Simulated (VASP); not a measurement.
# K (I4/mmm) in VASP: notebook

The runs below take K through single point, relaxation of cell and atoms, with PBEsol.

Everything below comes from runs of VASP 6.6.1. Logs are shortened: lines on timing, memory, paths and dates and some standing lists are left out, and cuts for length are marked.

## Step 1: The cell of the first run

It takes space group I4/mmm (No. 139, tetragonal). Conventional cell: a = 3.895 Å, b = 3.895 Å, c = 3.666 Å, α = 90.00°, β = 90.00°, γ = 90.00°. Within 4.4 Å of K (site symmetry 4/mmm) lie 14 K at 3.31 to 3.90 Å.

## Step 2: Single point, PBEsol

INCAR

```
ALGO = Normal
EDIFF = 1E-6
ENCUT = 500
GGA = PS
GGA_COMPAT = F
ISIF = 2
ISMEAR = 0
LASPH = T
LCHARG = F
LREAL = F
LWAVE = F
NBANDS = 10
NELM = 120
PREC = Accurate
SIGMA = 0.1
```

KPOINTS

```
k-points
0
Gamma
  6 6 6
```

POSCAR

```
K
1.0
   -1.9477067578      1.9477067578      1.8330291160
    1.9477067578     -1.9477067578      1.8330291160
    1.9477067578      1.9477067578     -1.8330291160
K
1
Direct
    0.0000000000      0.0000000000      0.0000000000
```

Potentials or basis: VASP PAW PBE potentials, release 64 (K_sv).

Run with:

```sh
> cat potpaw_PBE.64/K_sv/POTCAR > POTCAR
> mpirun -np 1 vasp_std > vasp.out
```

OUTCAR:

```text
EDIFF = 1E-6
   ENCUT = 500
   GGA = PS
   ISIF = 2
   ISMEAR = 0
   LASPH = T
   LREAL = F
   NELM = 120
   PREC = Accurate

 ion  position               nearest neighbor table
   1  0.000  0.000  0.000-

  LATTYP: Found a body centered tetragonal cell.
 ALAT       =     3.8954135156
 C/A-ratio  =     0.9411217108

  Lattice vectors:

 A1 = (  -1.9477067578,   1.9477067578,   1.8330291160)
 A2 = (   1.9477067578,  -1.9477067578,   1.8330291160)
 A3 = (   1.9477067578,   1.9477067578,  -1.8330291160)

Analysis of symmetry for initial positions (statically):
=====================================================================
 Subroutine PRICEL returns:
 Original cell was already a primitive cell.

 Routine SETGRP: Setting up the symmetry group for a
 body centered tetragonal supercell.

 Subroutine GETGRP returns: Found 16 space group operations
 (whereof 16 operations were pure point group operations)
 out of a pool of 16 trial point group operations.

The static configuration has the point symmetry D_4h.

Analysis of symmetry for dynamics (positions and initial velocities):
=====================================================================
 Subroutine PRICEL returns:
 Original cell was already a primitive cell.

 Routine SETGRP: Setting up the symmetry group for a
 body centered tetragonal supercell.

 Subroutine GETGRP returns: Found 16 space group operations
 (whereof 16 operations were pure point group operations)
 out of a pool of 16 trial point group operations.

The dynamic configuration has the point symmetry D_4h.

 Subroutine INISYM returns: Found 16 space group operations
 (whereof 16 operations are pure point group operations),
 and found     1 'primitive' translations

----------------------------------------------------------------------------------------

                                     Primitive cell

  volume of cell :      27.8148

  direct lattice vectors                    reciprocal lattice vectors
    -1.947706758  1.947706758  1.833029116     0.000000000  0.256712155  0.272772536
     1.947706758 -1.947706758  1.833029116     0.256712155  0.000000000  0.272772536
     1.947706758  1.947706758 -1.833029116     0.256712155  0.256712155  0.000000000

  length of vectors
     3.308643071  3.308643071  3.308643071     0.374574408  0.374574408  0.363045812

  position of ions in fractional coordinates (direct lattice)
     0.000000000  0.000000000  0.000000000
[... 80 lines left out ...]
   IBRION =     -1    ionic relax: 0-MD 1-quasi-New 2-CG
   NFREE  =      0    steps in history (QN), initial steepest desc. (CG)
   ISIF   =      2    stress and relaxation
   ISYM   =      2    0-nonsym 1-usesym 2-fastsym
   POTIM  = 0.5000    time-step for ionic-motion
   TEBEG  =    0.0;   TEEND  =   0.0 temperature during run
   PSTRESS=    0.0 pullay stress
   NELECT =       9.0000    total number of electrons
   NUPDOWN=      -1.0000    fix difference up-down
   EMIN   =  10.00;   EMAX   =-10.00  energy-range for DOS
   EFERMI =   0.00;   METHOD = LEGACY
   ISMEAR =     0;   SIGMA  =   0.10  broadening in eV -4-tet -1-fermi 0-gaus
   EFERMI_NEDOS =   21; number of points for ismear=-14 and -15
   IALGO  =     38    algorithm
   IMIX   =      4    mixing-type and parameters
     AMIX     =   0.40;   BMIX     =  1.00
     AMIX_MAG =   1.60;   BMIX_MAG =  1.00
  volume/ion in A,a.u.               =      27.81       187.70
  Fermi-wavevector in a.u.,A,eV,Ry     =   1.123906  2.123875 17.186413  1.263166
  Thomas-Fermi vector in A             =   2.260575
   LORBIT       =      0    0 simple, 1 ext, 2 COOP (PROOUT), +10 PAW based schemes
   GGA     = PS    functional components
   LHFCALC =     F    Hartree Fock is set to
   AEXX    =    0.0000 exact exchange contribution
   IVDW    =     0    specifies the selected vdW correction
   LEPSILON=     F    determine dielectric tensor
   LRPA    =     F    only Hartree local field effects (RPA)
 non-spin polarized calculation
 Gauss-broadening in eV      SIGMA  =   0.10
  energy-cutoff  :      500.00
  volume of cell :       27.81
 maximum number of plane-waves:       719
   NGX = 13   NGY = 13   NGZ = 13

 number of electron       9.0000000 magnetization

 Free energy of the ion-electron system (eV)
  ---------------------------------------------------
  ext. energy  EPLUGINS =         0.00000000
  ---------------------------------------------------
  free energy    TOTEN  =         0.10631689 eV

  energy without entropy =        0.11827603  energy(sigma->0) =        0.11229646

 E-fermi :   3.5081     XC(G=0):  -8.8320

 val. band max:        3.4758901684   @ k =   0.5000   0.1667  -0.0000
 cond. band min:       3.5202212820   @ k =   0.3333   0.1667  -0.0000
 fundamental gap:      0.0443311136
 Fermi energy:         3.5080682104

 k-point     1 :       0.0000    0.0000    0.0000
  band No.  band energies     occupation
      1     -28.9665      2.00000
      2     -11.8743      2.00000
      3     -11.8738      2.00000
      4     -11.8738      2.00000
      5      -0.0903      2.00000
      6       7.6606      0.00000
      7       8.2548      0.00000
      8       8.2548      0.00000
      9       9.5423      0.00000
     10      10.3679      0.00000
[... 287 lines left out ...]
 k-point    24 :      -0.1667   -0.3333    0.1667
  band No.  band energies     occupation
      1     -28.7361      2.00000
      2     -12.8352      2.00000
      3     -12.2694      2.00000
      4     -12.1407      2.00000
      5       3.1622      2.00000
      6       5.4911      0.00000
      7       6.8622      0.00000
      8       8.1751      0.00000
      9      10.5775      0.00000
     10      11.5781      0.00000

 [... further k-points ...]

------------------------ aborting loop because EDIFF is reached ----------------------------------------

  FORCE on cell =-STRESS in cart. coord.  units (eV):
  Direction    XX          YY          ZZ          XY          YZ          ZX
  --------------------------------------------------------------------------------------
  -------------------------------------------------------------------------------------
  Total        3.0882146      3.0882146      3.1059271      0.0000000     -0.0000000      0.0000000
  in kB      177.8859156    177.8859156    178.9061825      0.0000000     -0.0000000      0.0000000
  external PRESSURE =     178.2260045 kB  Pullay stress =       0.0000000 kB

 VOLUME and BASIS-vectors are now :
 -----------------------------------------------------------------------------
  energy-cutoff  :      500.00
  volume of cell :       27.81
      direct lattice vectors                 reciprocal lattice vectors
    -1.947706758  1.947706758  1.833029116     0.000000000  0.256712155  0.272772536
     1.947706758 -1.947706758  1.833029116     0.256712155  0.000000000  0.272772536
     1.947706758  1.947706758 -1.833029116     0.256712155  0.256712155  0.000000000

 POSITION                                       TOTAL-FORCE (eV/Angst)
 -----------------------------------------------------------------------------------
      0.00000      0.00000      0.00000         0.000000      0.000000     -0.000000
 -----------------------------------------------------------------------------------
    total drift:                                0.000000      0.000000      0.000000

  FREE ENERGIE OF THE ION-ELECTRON SYSTEM (eV)
  ---------------------------------------------------
  free  energy   TOTEN  =         0.1063168893 eV

  energy  without entropy=        0.1182760310  energy(sigma->0) =        0.11229646
```

Wall time 8 s (1 thread of AMD EPYC 7R13 (Zen 3), shared host); peak memory 0.1 GiB.

Results:

```yaml
Free_energy: 0.1063 eV
Pressure: 17.8 GPa
Band_gap_on_the_k_mesh: zero (an odd number of electrons rules out a gap without spin polarisation)
```

Stress tensor (GPa, compression positive):
```
17.79  0.00  0.00
 0.00 17.79  0.00
 0.00  0.00 17.89
```

Caveat: the k points lie up to 0.39 Å⁻¹ apart, too coarse for converged energies and pressures of a metal; the PAW data sets were made with another functional, which shifts forces and pressure a little.

## Step 3: Relaxation of cell and atoms, PBEsol

INCAR

```
SYSTEM = K
ALGO = Normal ; EDIFF = 1E-7
EDIFFG = -0.05 ; ENCUT = 500
GGA = PS ; GGA_COMPAT = .FALSE.
IBRION = 2 ; ISIF = 3
ISMEAR = 0 ; LASPH = .TRUE.
LCHARG = .FALSE. ; LREAL = .FALSE.
LWAVE = .FALSE. ; NELM = 120
NELMIN = 4 ; NSW = 80
PREC = Accurate ; SIGMA = 0.1
```

KPOINTS

```
k-points
0
G
  8 8 8
  0 0 0
```

POSCAR is that of step 2.

Potentials or basis: VASP PAW PBE potentials, release 64 (K_sv).

Run with:

```sh
> cat potpaw_PBE.64/K_sv/POTCAR > POTCAR
> mpirun -np 1 vasp_std > vasp.out
```

It took 53 s on 1 thread of AMD EPYC 7R13 (Zen 3), shared host; peak memory 0.11 GiB.

Results (log left out):

* Free energy: -1.1091 eV
* Relaxed volume: 68.42 Å³/atom
* Relaxed cell: a = 4.466 Å, b = 4.466 Å, c = 4.466 Å, α = 108.05°, β = 108.05°, γ = 112.36°
* Space group after relaxing (to 0.1 Å): I4/mmm (No. 139)
* Energy gained by relaxing: 1193.7 meV/atom
* Ionic steps: 5
* Pressure after relaxing: 0.0 GPa
* Band gap on the k mesh: zero (an odd number of electrons rules out a gap without spin polarisation)

Step by step:
```csv
step,energy change (eV),largest force (eV/Å),pressure (GPa),volume (Å³)
1,0.0000,0.0000,17.51,27.81
2,-0.8978,0.0000,5.22,41.93
3,-1.1543,0.0000,1.20,56.47
4,-1.1884,0.0000,0.36,63.91
5,-1.1937,0.0000,0.04,68.42
```

Final structure:
```
K
1.0
    -2.62329    2.62329    2.48560
     2.62329   -2.62329    2.48560
     2.62329    2.62329   -2.48560
K
1
Direct
  0.00000 0.00000 0.00000
```

Levels at points of the mesh, in eV from the Fermi level:
| k point | band 1 | band 2 | band 3 | band 4 | band 5 | band 6 | band 7 | band 8 |
| --- | --- | --- | --- | --- | --- | --- | --- | --- |
| (0.00, 0.00, 0.00) | -31.97 | -15.47 | -15.47 | -15.47 | -2.29 | 4.16 | 4.45 | 4.45 |
| (0.50, 0.00, 0.00) | -31.97 | -15.56 | -15.50 | -15.48 | 0.46 | 0.76 | 3.06 | 5.05 |
| (0.50, 0.50, 0.00) | -31.97 | -15.56 | -15.50 | -15.47 | 0.34 | 0.61 | 3.38 | 4.86 |
| (0.50, 0.50, 0.50) | -31.96 | -15.54 | -15.54 | -15.53 | 1.52 | 1.70 | 3.43 | 3.43 |

Caveat: the volume moved by over 15 % at a fixed basis, so the end points are rough; the PAW data sets were made with another functional, which shifts forces and pressure a little.

## Step 4: Single point, PBEsol

This run uses another cell than the first one, of 70.20 Å³/atom.

INCAR

```
PREC = Accurate
ENCUT = 500
EDIFF = 1E-6
ISMEAR = 0
SIGMA = 0.1
LREAL = False
LASPH = True
NELM = 120
ALGO = Normal
ISIF = 2
LWAVE = False
LCHARG = False
GGA = PS
NBANDS = 10
GGA_COMPAT = False
```

KPOINTS

```
Automatic mesh
0
Gamma
  8 8 8
```

POSCAR

```
K
1.0
   -2.6519418901      2.6519418901      2.4956187062
    2.6519418901     -2.6519418901      2.4956187062
    2.6519418901      2.6519418901     -2.4956187062
K
1
Direct
    0.0000000000      0.0000000000      0.0000000000
```

Potentials or basis: VASP PAW PBE potentials, release 64 (K_sv).

Run with:

```sh
> cat potpaw_PBE.64/K_sv/POTCAR > POTCAR
> mpirun -np 1 vasp_std > vasp.out
```

OUTCAR:

```text
PREC = Accurate
   ENCUT = 500
   EDIFF = 1E-6
   ISMEAR = 0
   LREAL = False
   LASPH = True
   NELM = 120
   ISIF = 2
   GGA = PS

 ion  position               nearest neighbor table
   1  0.000  0.000  0.000-

  LATTYP: Found a body centered tetragonal cell.
 ALAT       =     5.3038837802
 C/A-ratio  =     0.9410533147

  Lattice vectors:

 A1 = (  -2.6519418901,   2.6519418901,   2.4956187062)
 A2 = (   2.6519418901,  -2.6519418901,   2.4956187062)
 A3 = (   2.6519418901,   2.6519418901,  -2.4956187062)
[... 491 lines left out ...]
     10       5.9375      0.00000

 [... further k-points ...]

------------------------ aborting loop because EDIFF is reached ----------------------------------------

  FORCE on cell =-STRESS in cart. coord.  units (eV):
  Direction    XX          YY          ZZ          XY          YZ          ZX
  --------------------------------------------------------------------------------------
  -------------------------------------------------------------------------------------
  Total        0.0169042      0.0169042      0.0172449      0.0000000      0.0000000     -0.0000000
  in kB        0.3857786      0.3857786      0.3935557      0.0000000      0.0000000     -0.0000000
  external PRESSURE =       0.3883710 kB  Pullay stress =       0.0000000 kB

 VOLUME and BASIS-vectors are now :
 -----------------------------------------------------------------------------
  energy-cutoff  :      500.00
  volume of cell :       70.20
      direct lattice vectors                 reciprocal lattice vectors
    -2.651941890  2.651941890  2.495618706     0.000000000  0.188541085  0.200351119
     2.651941890 -2.651941890  2.495618706     0.188541085  0.000000000  0.200351119
     2.651941890  2.651941890 -2.495618706     0.188541085  0.188541085  0.000000000

 POSITION                                       TOTAL-FORCE (eV/Angst)
 -----------------------------------------------------------------------------------
      0.00000      0.00000      0.00000         0.000000      0.000000      0.000000
 -----------------------------------------------------------------------------------
    total drift:                               -0.000000     -0.000000     -0.000000

  FREE ENERGIE OF THE ION-ELECTRON SYSTEM (eV)
  ---------------------------------------------------
  free  energy   TOTEN  =        -1.1297354684 eV

  energy  without entropy=       -1.1239883259  energy(sigma->0) =       -1.12686190
```

OSZICAR:

```text
N       E                     dE             d eps       ncg     rms          rms(c)
DAV:   1     0.445244737989E+02    0.44524E+02   -0.35554E+03  1180   0.670E+02
DAV:   2     0.482208013006E+00   -0.44042E+02   -0.43259E+02  1264   0.187E+02
DAV:   3    -0.107662275179E+01   -0.15588E+01   -0.15538E+01  1874   0.277E+01
DAV:   4    -0.113119287777E+01   -0.54570E-01   -0.54279E-01  1592   0.398E+00
DAV:   5    -0.113224113481E+01   -0.10483E-02   -0.10481E-02  1850   0.438E-01    0.208E+00
DAV:   6    -0.113019352398E+01    0.20476E-02   -0.36672E-03  1708   0.414E-01    0.135E+00
DAV:   7    -0.112971925182E+01    0.47427E-03   -0.64072E-03  1704   0.505E-01    0.922E-02
DAV:   8    -0.112972177546E+01   -0.25236E-05   -0.52470E-04  1626   0.242E-01    0.280E-02
DAV:   9    -0.112973709876E+01   -0.15323E-04   -0.22105E-05  1522   0.384E-02    0.185E-02
DAV:  10    -0.112973579699E+01    0.13018E-05   -0.54816E-06  1680   0.184E-02    0.318E-03
DAV:  11    -0.112973546837E+01    0.32862E-06   -0.13610E-07   838   0.356E-03
   1 F= -.11297355E+01 E0= -.11268619E+01  d E =-.574714E-02
```

stdout:

```text
POSCAR found type information on POSCAR K
 POSCAR found :  1 types and       1 ions
 scaLAPACK will be used
 -----------------------------------------------------------------------------
|                                                                             |
|                                                                             |
|     You enforced a specific xc type in the INCAR file but a different       |
|     I HOPE YOU KNOW WHAT YOU ARE DOING!                                     |
|                                                                             |
 -----------------------------------------------------------------------------

 LDA part: xc-table for (Slater+PW92), standard interpolation
 POSCAR, INCAR and KPOINTS ok, starting setup
 FFT: planning ... GRIDC
 FFT: planning ... GRID_SOFT
 FFT: planning ... GRID
 WAVECAR not read
 entering main loop
```

Wall time 44 s (1 thread of AMD EPYC 7R13 (Zen 3), shared host); peak memory 0.18 GiB.

Results:

```yaml
Free_energy: -1.1297 eV
Pressure: 0.0 GPa
Band_gap_on_the_k_mesh: zero (an odd number of electrons rules out a gap without spin polarisation)
```

Levels at points of the mesh, in eV from the Fermi level:
| k point | band 1 | band 2 | band 3 | band 4 | band 5 | band 6 | band 7 | band 8 | band 9 |
| --- | --- | --- | --- | --- | --- | --- | --- | --- | --- |
| (0.00, 0.00, 0.00) | -31.98 | -15.49 | -15.49 | -15.49 | -2.25 | 4.12 | 4.44 | 4.44 | 5.05 |
| (0.50, 0.00, 0.00) | -31.98 | -15.57 | -15.52 | -15.49 | 0.47 | 0.75 | 3.05 | 5.00 | 5.93 |
| (0.50, 0.50, 0.00) | -31.98 | -15.57 | -15.52 | -15.49 | 0.34 | 0.59 | 3.41 | 4.80 | 5.68 |
| (0.50, 0.50, 0.50) | -31.98 | -15.55 | -15.55 | -15.54 | 1.53 | 1.72 | 3.34 | 3.34 | 4.06 |

Caveat: the PAW data sets were made with another functional, which shifts forces and pressure a little.

## Step 5: Overview

```tsv
task	cell	k mesh	gap on the mesh (eV)	pressure (GPa)
single point	a = 3.309 Å, angles 107.9, 107.9, 112.7°, 1 atom	6 × 6 × 6	none	17.8
relaxation of cell and atoms	relaxed from a = 3.309 Å, angles 107.9, 107.9, 112.7°, 1 atom	8 × 8 × 8	none	0.0
single point	a = 4.505 Å, angles 107.9, 107.9, 112.7°, 1 atom	8 × 8 × 8	none	0.0
```

Alike in all rows: level PBEsol; potentials or basis VASP PAW PBE potentials, release 64 (K_sv); no spin polarisation; cutoff (eV) 500; smearing gaussian 0.1 eV.

Caveats: some runs use coarse meshes; the PAW data sets were made with another functional, which shifts forces and pressure a little; the volume moved by over 15 % at a fixed basis, so the end points are rough (at least some runs).

Absolute energies hang on the potentials; compare differences alone.

The gap in the log of VASP goes by the Fermi energy; the results here count the filled bands.